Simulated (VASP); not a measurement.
# Cs3Pr (P6_3/mmc) in VASP: notebook

Runs on Cs3Pr. Level: PBE. Tasks: single point.

Program: VASP 6.6.1. These are calculated values, not measurements. Logs are shortened: lines on timing, memory, paths and dates and some standing lists are left out, and cuts for length are marked.

### 1 The cell of the first run

Symmetry: P6_3/mmc, No. 194, hexagonal system. The conventional cell has a = 4.479 Å, b = 4.479 Å, c = 34.004 Å, α = 90.00°, β = 90.00°, γ = 120.00°. Cs (site symmetry 3m) has 9 Cs at 4.48 to 5.42 Å and 3 Pr at 4.54 Å within 5.9 Å. Cs (site symmetry -6m2) has 12 Cs at 4.48 to 5.42 Å within 5.9 Å. Pr (site symmetry -3m) has 6 Pr at 4.48 Å and 6 Cs at 4.54 Å within 5.9 Å.

The cell was generated, and may not be a known phase.

### 2 Single point, PBE

INCAR reads:

```
  PREC = Accurate
  ENCUT = 500
  EDIFF = 1E-6
  ISMEAR = 0
  SIGMA = 0.1
  LREAL = False
  LASPH = True
  NELM = 200
  ALGO = Normal
  ISIF = 2
  LWAVE = False
  LCHARG = False
  GGA = PE
  NBANDS = 48
  GGA_COMPAT = False
  LMAXMIX = 6
```

KPOINTS reads:

```
regular mesh
0
Gamma
  12 12 1
```

POSCAR reads:

```
Cs3Pr
1.0
    4.4790540496      0.0000000000      0.0000000000
   -2.2395270248      3.8789745919      0.0000000000
    0.0000000000      0.0000000000     34.0039820512
Cs Pr
6 2
Direct
    0.3333333333      0.6666666667      0.1098154510
    0.6666666667      0.3333333333      0.6098154510
    0.3333333333      0.6666666667      0.3901845490
    0.6666666667      0.3333333333      0.8901845490
    0.3333333333      0.6666666667      0.7500000000
    0.6666666667      0.3333333333      0.2500000000
    0.0000000000      0.0000000000      0.0000000000
    0.0000000000      0.0000000000      0.5000000000
```

Potentials or basis: VASP PAW PBE potentials, release 64 (Cs_sv, Pr_3), 4f in core.

Started as:

```bash
$ cat potpaw_PBE.64/Cs_sv/POTCAR potpaw_PBE.64/Pr_3/POTCAR > POTCAR
$ mpirun -np 1 vasp_std > vasp.out
```

OUTCAR:

```text
PREC = Accurate
   ENCUT = 500
   EDIFF = 1E-6
   ISMEAR = 0
   LREAL = False
   LASPH = True
   NELM = 200
   ISIF = 2
   GGA = PE

 ion  position               nearest neighbor table
   1  0.333  0.667  0.110-
   2  0.667  0.333  0.610-
   3  0.333  0.667  0.390-
   4  0.667  0.333  0.890-
   5  0.333  0.667  0.750-
   6  0.667  0.333  0.250-
   7  0.000  0.000  0.000-
   8  0.000  0.000  0.500-

  LATTYP: Found a hexagonal cell.
 ALAT       =     4.4790540496
 C/A-ratio  =     7.5917775661

  Lattice vectors:

 A1 = (   4.4790540496,   0.0000000000,   0.0000000000)
 A2 = (  -2.2395270248,   3.8789745919,   0.0000000000)
 A3 = (   0.0000000000,   0.0000000000,  34.0039820512)

Analysis of symmetry for initial positions (statically):
=====================================================================
 Subroutine PRICEL returns:
 Original cell was already a primitive cell.

 Routine SETGRP: Setting up the symmetry group for a
 hexagonal supercell.

 Subroutine GETGRP returns: Found 24 space group operations
 (whereof 12 operations were pure point group operations)
 out of a pool of 24 trial point group operations.

The static configuration has the point symmetry D_3d.
 The point group associated with its full space group is D_6h.

Analysis of symmetry for dynamics (positions and initial velocities):
=====================================================================
 Subroutine PRICEL returns:
 Original cell was already a primitive cell.

 Routine SETGRP: Setting up the symmetry group for a
 hexagonal supercell.

 Subroutine GETGRP returns: Found 24 space group operations
 (whereof 12 operations were pure point group operations)
 out of a pool of 24 trial point group operations.

The dynamic configuration has the point symmetry D_3d.
 The point group associated with its full space group is D_6h.

 Subroutine INISYM returns: Found 24 space group operations
 (whereof 12 operations are pure point group operations),
 and found     1 'primitive' translations

----------------------------------------------------------------------------------------

                                     Primitive cell

  volume of cell :     590.7898

  direct lattice vectors                    reciprocal lattice vectors
     4.479054050  0.000000000  0.000000000     0.223261427  0.128900045  0.000000000
    -2.239527025  3.878974592  0.000000000     0.000000000  0.257800090  0.000000000
     0.000000000  0.000000000 34.003982051     0.000000000  0.000000000  0.029408320

  length of vectors
     4.479054050  4.479054050 34.003982051     0.257800090  0.257800090  0.029408320

  position of ions in fractional coordinates (direct lattice)
     0.333333333  0.666666667  0.109815451
     0.666666667  0.333333333  0.609815451
     0.333333333  0.666666667  0.390184549
     0.666666667  0.333333333  0.890184549
     0.333333333  0.666666667  0.750000000
     0.666666667  0.333333333  0.250000000
     0.000000000  0.000000000  0.000000000
     0.000000000  0.000000000  0.500000000

  ion indices of the primitive-cell ions
   primitive index   ion index
                 1           1
                 2           2
                 3           3
                 4           4
                 5           5
                 6           6
                 7           7
                 8           8

----------------------------------------------------------------------------------------

 KPOINTS: regular mesh

Automatic generation of k-mesh.
 Grid dimensions read from file:
 generate k-points for:   12   12    1

 Generating k-lattice:

  Cartesian coordinates                     Fractional coordinates (reciprocal lattice)
     0.018605119  0.010741670  0.000000000     0.083333333  0.000000000  0.000000000
     0.000000000  0.021483341  0.000000000     0.000000000  0.083333333  0.000000000
     0.000000000  0.000000000  0.029408320     0.000000000  0.000000000  1.000000000

  Length of vectors
     0.021483341  0.021483341  0.029408320

  Shift w.r.t. Gamma in fractional coordinates (k-lattice)
     0.000000000  0.000000000  0.000000000

 Subroutine IBZKPT returns following result:
 ===========================================

 Found     19 irreducible k-points:

 Following reciprocal coordinates:
            Coordinates               Weight
  0.000000  0.000000  0.000000      1.000000
  0.083333  0.000000  0.000000      6.000000
  0.166667  0.000000  0.000000      6.000000
  0.250000  0.000000  0.000000      6.000000
  0.333333  0.000000  0.000000      6.000000
  0.416667  0.000000  0.000000      6.000000
[... 11 lines left out ...]
  0.333333  0.250000  0.000000     12.000000
  0.333333  0.333333  0.000000      2.000000
   k-points           NKPTS =     19   k-points in BZ     NKDIM =     19   number of bands    NBANDS=     48
   number of dos      NEDOS =    301   number of ions     NIONS =      8
   total plane-waves  NPLWV = 324000
   dimension x,y,z NGX =    36 NGY =   36 NGZ =  250
   dimension x,y,z NGXF=    72 NGYF=   72 NGZF=  500
   ions per type =               6   2
   NGX,Y,Z   is equivalent  to a cutoff of  13.36, 13.36, 12.22 a.u.
   NGXF,Y,Z  is equivalent  to a cutoff of  26.72, 26.72, 24.45 a.u.
 SYSTEM =  unknown system
   PREC   = accura    normal or accurate (medium, high low for compatibility)
   ISTART =      0    job   : 0-new  1-cont  2-samecut
   ICHARG =      2    charge: 1-file 2-atom 10-const
   ISPIN  =      1    spin polarized calculation?
   LNONCOLLINEAR =      F non collinear calculations
   LSORBIT =      F    spin-orbit coupling
   LASPH  =      T    aspherical Exc in radial PAW
   ENCUT  =  500.0 eV  36.75 Ry    6.06 a.u.   8.17  8.17 62.00*2*pi/ulx,y,z
   NELM   =    200;   NELMIN=  2; NELMDL= -5     # of ELM steps
   EDIFF  = 0.1E-05   stopping-criterion for ELM
   LREAL  =      F    real-space projection
[... 7 lines left out ...]
   TEBEG  =    0.0;   TEEND  =   0.0 temperature during run
   PSTRESS=    0.0 pullay stress
   NELECT =      76.0000    total number of electrons
   NUPDOWN=      -1.0000    fix difference up-down
   EMIN   =  10.00;   EMAX   =-10.00  energy-range for DOS
   EFERMI =   0.00;   METHOD = LEGACY
   ISMEAR =     0;   SIGMA  =   0.10  broadening in eV -4-tet -1-fermi 0-gaus
   EFERMI_NEDOS =   21; number of points for ismear=-14 and -15
   IALGO  =     38    algorithm
   IMIX   =      4    mixing-type and parameters
     AMIX     =   0.40;   BMIX     =  1.00
     AMIX_MAG =   1.60;   BMIX_MAG =  1.00
  volume/ion in A,a.u.               =      73.85       498.36
  Fermi-wavevector in a.u.,A,eV,Ry     =   0.826422  1.561710  9.292408  0.682973
  Thomas-Fermi vector in A             =   1.938451
   LORBIT       =      0    0 simple, 1 ext, 2 COOP (PROOUT), +10 PAW based schemes
   GGA     = PE    functional components
   LHFCALC =     F    Hartree Fock is set to
   AEXX    =    0.0000 exact exchange contribution
   IVDW    =     0    specifies the selected vdW correction
   LEPSILON=     F    determine dielectric tensor
   LRPA    =     F    only Hartree local field effects (RPA)
 non-spin polarized calculation
 Gauss-broadening in eV      SIGMA  =   0.10
  energy-cutoff  :      500.00
  volume of cell :      590.79
 maximum number of plane-waves:     15045
 NGX is ok and might be reduce to    36

 number of electron      76.0000008 magnetization

 Free energy of the ion-electron system (eV)
  ---------------------------------------------------
  ext. energy  EPLUGINS =         0.00000000
  ---------------------------------------------------
  free energy    TOTEN  =       -10.93056773 eV

  energy without entropy =      -10.83280570  energy(sigma->0) =      -10.88168671

 E-fermi :   1.4804     XC(G=0):  -6.7179

 val. band max:        1.4791758605   @ k =   0.3333   0.0833   0.0000
 cond. band min:       1.4866422703   @ k =   0.1667   0.0833   0.0000
 fundamental gap:      0.0074664098
 Fermi energy:         1.4804176249

 k-point     1 :       0.0000    0.0000    0.0000
  band No.  band energies     occupation
      1     -36.2196      2.00000
      2     -36.2196      2.00000
      3     -22.4353      2.00000
      4     -22.4353      2.00000
      5     -22.0140      2.00000
      6     -22.0139      2.00000
[... 40 lines left out ...]
     47       2.4175      0.00000
     48       2.5170      0.00000

 k-point     2 :       0.0833    0.0000    0.0000
  band No.  band energies     occupation
      1     -36.2192      2.00000
      2     -36.2192      2.00000
      3     -22.4316      2.00000
      4     -22.4316      2.00000
      5     -22.0103      2.00000
      6     -22.0103      2.00000
[... 40 lines left out ...]
     47       2.5153      0.00000
     48       2.8175      0.00000

 k-point     3 :       0.1667    0.0000    0.0000
  band No.  band energies     occupation
      1     -36.2180      2.00000
      2     -36.2180      2.00000
      3     -22.4217      2.00000
      4     -22.4217      2.00000
      5     -22.0002      2.00000
      6     -22.0002      2.00000
[... 40 lines left out ...]
     47       2.6891      0.00000
     48       2.8914      0.00000

 k-point     4 :       0.2500    0.0000    0.0000
  band No.  band energies     occupation
      1     -36.2164      2.00000
      2     -36.2164      2.00000
      3     -22.4080      2.00000
      4     -22.4080      2.00000
      5     -21.9863      2.00000
      6     -21.9863      2.00000
[... 703 lines left out ...]
     47       2.7442      0.00000
     48       2.7446      0.00000

 k-point    18 :       0.3333    0.2500    0.0000
  band No.  band energies     occupation
      1     -36.2126      2.00000
      2     -36.2126      2.00000
      3     -22.3753      2.00000
      4     -22.3753      2.00000
      5     -21.9532      2.00000
      6     -21.9532      2.00000
[... 40 lines left out ...]
     47       2.7214      0.00000
     48       2.7309      0.00000

 k-point    19 :       0.3333    0.3333    0.0000
  band No.  band energies     occupation
      1     -36.2123      2.00000
      2     -36.2123      2.00000
      3     -22.3734      2.00000
      4     -22.3734      2.00000
      5     -21.9513      2.00000
      6     -21.9513      2.00000
[... 40 lines left out ...]
     47       2.7384      0.00000
     48       2.7384      0.00000

------------------------ aborting loop because EDIFF is reached ----------------------------------------

  FORCE on cell =-STRESS in cart. coord.  units (eV):
  Direction    XX          YY          ZZ          XY          YZ          ZX
  --------------------------------------------------------------------------------------
  -------------------------------------------------------------------------------------
  Total        0.0315700      0.0315700     -0.0469900      0.0000000     -0.0000000      0.0000000
  in kB        0.0856155      0.0856155     -0.1274335      0.0000000     -0.0000000      0.0000000
  external PRESSURE =       0.0145992 kB  Pullay stress =       0.0000000 kB

 VOLUME and BASIS-vectors are now :
 -----------------------------------------------------------------------------
  energy-cutoff  :      500.00
  volume of cell :      590.79
      direct lattice vectors                 reciprocal lattice vectors
     4.479054050  0.000000000  0.000000000     0.223261427  0.128900045  0.000000000
    -2.239527025  3.878974592  0.000000000     0.000000000  0.257800090  0.000000000
     0.000000000  0.000000000 34.003982051     0.000000000  0.000000000  0.029408320

 POSITION                                       TOTAL-FORCE (eV/Angst)
 -----------------------------------------------------------------------------------
     -0.00000      2.58598      3.73416        -0.000000     -0.000000     -0.001834
      2.23953      1.29299     20.73615         0.000000      0.000000     -0.001834
     -0.00000      2.58598     13.26783        -0.000000      0.000000      0.001834
      2.23953      1.29299     30.26982         0.000000      0.000000      0.001834
     -0.00000      2.58598     25.50299         0.000000     -0.000000      0.000000
      2.23953      1.29299      8.50100        -0.000000      0.000000     -0.000000
      0.00000      0.00000      0.00000         0.000000      0.000000     -0.000000
      0.00000      0.00000     17.00199         0.000000      0.000000     -0.000000
 -----------------------------------------------------------------------------------
    total drift:                               -0.000000      0.000000      0.000000

  FREE ENERGIE OF THE ION-ELECTRON SYSTEM (eV)
  ---------------------------------------------------
  free  energy   TOTEN  =       -10.9305677333 eV

  energy  without entropy=      -10.8328056955  energy(sigma->0) =      -10.88168671
```

Run time: 5.7 min. Hardware: 1 thread of AMD EPYC 9R45 (Zen 5), shared host; peak memory 0.82 GiB.

Results:

```
Free energy            : -10.9306 eV
Pressure               : 0.0 GPa
Band gap on the k mesh : zero (bands 38 and 39 overlap by 0.90 eV)
```

Caveat: spin-orbit coupling is left out, which moves the levels of the heavy elements; the 4f electrons are frozen in the core, so they carry no moment and show no levels. Spin polarisation is off, so any magnetic state and its effect on volume and gap are missing.

### 3 Single point, PBE

INCAR reads:

```
PREC = Accurate ; ENCUT = 500
EDIFF = 1E-6 ; ISMEAR = 0
SIGMA = 0.1 ; LREAL = F
LASPH = T ; NELM = 200
ALGO = Normal ; ISIF = 2
LWAVE = F ; LCHARG = F
GGA = PE ; NBANDS = 48
GGA_COMPAT = F ; LMAXMIX = 6
```

KPOINTS reads:

```
Automatic mesh
0
Gamma
  12 12 1
```

POSCAR reads:

```
Cs3Pr
1.0
    4.4825155707      0.0000000000      0.0000000000
   -2.2412577854      3.8819723571      0.0000000000
    0.0000000000      0.0000000000     33.9936401281
Cs Pr
6 2
Direct
    0.3333333333      0.6666666667      0.1096411226
    0.6666666667      0.3333333333      0.6096411226
    0.3333333333      0.6666666667      0.3903588774
    0.6666666667      0.3333333333      0.8903588774
    0.3333333333      0.6666666667      0.7500000000
    0.6666666667      0.3333333333      0.2500000000
    0.0000000000      0.0000000000      0.0000000000
    0.0000000000      0.0000000000      0.5000000000
```

Potentials or basis: VASP PAW PBE potentials, release 64 (Cs_sv, Pr_3), 4f in core.

Started as:

```bash
$ cat potpaw_PBE.64/Cs_sv/POTCAR potpaw_PBE.64/Pr_3/POTCAR > POTCAR
$ mpirun -np 1 vasp_std > vasp.out
```

It took 7.9 min on 1 thread of AMD EPYC 9R45 (Zen 5), shared host; peak memory 0.82 GiB.

The run converged. Its results:

```
Free energy            : -10.9306 eV
Pressure               : 0.0 GPa
Band gap on the k mesh : zero (bands 38 and 39 overlap by 0.90 eV)
```

Forces in eV/Å, atoms in the order of the input:
```
Cs   0.000  0.000  0.002
Cs   0.000  0.000  0.002
Cs   0.000  0.000 -0.002
Cs   0.000  0.000 -0.002
Cs   0.000  0.000  0.000
Cs   0.000  0.000  0.000
Pr   0.000  0.000  0.000
Pr   0.000  0.000  0.000
```

Levels at points of the mesh, in eV from the Fermi level:
```tsv
k point	band 35	band 36	band 37	band 38	band 39	band 40	band 41	band 42	band 43	band 44
(0.00, 0.00, 0.00)	-1.77	-1.60	-1.20	-0.91	-0.72	-0.61	0.41	0.68	0.73	0.93
(0.50, 0.00, 0.00)	-0.39	-0.37	-0.02	0.05	0.07	0.07	0.21	0.22	0.52	0.72
```

Caveat: spin-orbit coupling is left out, which moves the levels of the heavy elements; the 4f electrons are frozen in the core, so they carry no moment and show no levels. Spin polarisation is off, so any magnetic state and its effect on volume and gap are missing.

### 4 Single point, PBE

This run uses another cell than the first one, of 73.35 Å³/atom.

INCAR reads:

```
PREC = Accurate
ENCUT = 500
EDIFF = 1E-6
ISMEAR = 0
SIGMA = 0.2
LREAL = F
LASPH = T
NELM = 200
ALGO = Normal
ISIF = 2
LWAVE = F
LCHARG = F
GGA = PE
NBANDS = 48
GGA_COMPAT = F
LMAXMIX = 6
```

KPOINTS reads:

```
Automatic mesh
0
Gamma
  2 2 3
```

POSCAR reads:

```
Cs3Pr
1.0
    9.3729506366      0.0000000000      0.0000000000
   -4.6864753183      8.1172133597      0.0000000000
    0.0000000000      0.0000000000      7.7127352022
Cs Pr
6 2
Direct
    0.1717802627      0.3435605254      0.2500000000
    0.6564394746      0.8282197373      0.2500000000
    0.1717802627      0.8282197373      0.2500000000
    0.8282197373      0.6564394746      0.7500000000
    0.3435605254      0.1717802627      0.7500000000
    0.8282197373      0.1717802627      0.7500000000
    0.3333333333      0.6666666667      0.7500000000
    0.6666666667      0.3333333333      0.2500000000
```

Started as:

```bash
$ cat potpaw_PBE.64/Cs_sv/POTCAR potpaw_PBE.64/Pr_3/POTCAR > POTCAR
$ mpirun -np 1 vasp_std > vasp.out
```

It took 3.2 min on 1 thread of Intel Xeon Platinum 8488C (Sapphire Rapids), shared host; peak memory 0.61 GiB.

It converged, with:

```
Free energy            : -9.8034 eV
Pressure               : 0.3 GPa
Largest force          : 0.037 eV/Å
Band gap on the k mesh : zero (bands 38 and 39 overlap by 0.23 eV)
```

Forces on the atoms (eV/Å):
```
Cs   0.000  0.037  0.000
Cs  -0.032 -0.019  0.000
Cs   0.032 -0.019  0.000
Cs   0.000 -0.037  0.000
Cs   0.032  0.019  0.000
Cs  -0.032  0.019  0.000
Pr   0.000  0.000  0.000
Pr   0.000  0.000  0.000
```

Levels at points of the mesh, in eV from the Fermi level:
| k point | band 37 | band 38 | band 39 | band 40 | band 41 | band 42 |
| --- | --- | --- | --- | --- | --- | --- |
| (0.00, 0.00, 0.00) | -0.18 | -0.09 | -0.09 | -0.02 | -0.02 | 0.06 |
| (0.50, 0.00, 0.00) | 0.04 | 0.05 | 0.13 | 0.21 | 0.25 | 0.35 |

Caveat: the k points lie up to 0.39 Å⁻¹ apart; spin-orbit coupling is left out, which moves the levels of the heavy elements; the 4f electrons are frozen in the core, so they carry no moment and show no levels. Spin polarisation is off, so any magnetic state and its effect on volume and gap are missing.

### 5 Summary

| cell | k mesh | smearing | gap on the mesh (eV) | pressure (GPa) |
| --- | --- | --- | --- | --- |
| a = 4.479, b = 4.479, c = 34.004 Å, angles 90.0, 90.0, 120.0°, 8 atoms, atomic positions A | 12 × 12 × 1 | gaussian 0.1 eV | none | 0.0 |
| a = 4.483, b = 4.483, c = 33.994 Å, angles 90.0, 90.0, 120.0°, 8 atoms, atomic positions B | 12 × 12 × 1 | gaussian 0.1 eV | none | 0.0 |
| a = 9.373, b = 9.373, c = 7.713 Å, angles 90.0, 90.0, 120.0°, 8 atoms, atomic positions C | 2 × 2 × 3 | gaussian 0.2 eV | none | 0.3 |

Alike in all rows: task single point; level PBE; potentials or basis VASP PAW PBE potentials, release 64 (Cs_sv, Pr_3), 4f in core; no spin polarisation; cutoff (eV) 500.

Caveats: some runs use coarse meshes; spin-orbit coupling is left out, which moves the levels of the heavy elements; the 4f electrons are frozen in the core, so they carry no moment and show no levels.

Total energies depend on the potentials used, so only differences within one code and one set of settings carry meaning.

The gap in the log of VASP goes by the Fermi energy; the results here count the filled bands.